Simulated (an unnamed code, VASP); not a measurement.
Sn in VASP and in the unnamed code

```
Sn
1.0
    -2.97733    2.97901    1.60309
     2.97901   -2.97733    1.60309
     2.97707    2.97707   -1.60002
Sn
2
Direct
  0.00002 0.99998 0.00000
  0.74998 0.25002 0.50000
```

Alike in both runs: task single point; functional PBE; k mesh 11 × 11 × 8; occupations methfessel-paxton of order 1, width 0.2 eV; no spin polarisation.

|  | VASP | unnamed code |
| --- | --- | --- |
| version | VASP 6.6.1 | unnamed code |
| potentials or method | VASP PAW PBE potentials, release 64 (Sn_d) | plane waves (420 eV) with PAW, scalar-relativistic |
| plane-wave cutoff (eV) | 520 | 420 |
| valence electrons in the cell | 28 | 28 |

```csv
,VASP,unnamed code,unnamed code less VASP
pressure (GPa),-0.1,-0.1,+0.04
"traceless stress, the component that is largest in VASP (GPa)",-0.09,-0.10,-0.004
```

Time and hardware:

- unnamed code: 18 s of wall time on 1 thread of an Intel Xeon Platinum 8259CL (Skylake/Cascade Lake), started by `dft run input.yaml --threads 1 --pin off --max-ram 3584MiB --backend cpu --events-out ev --progress --plain --runs-dir out`.

Each time is that of a single run on a host shared with other jobs, which can slow it. A run may also have computed things that aren't shown. The unnamed code was a development build. These times show the scale of the cost.
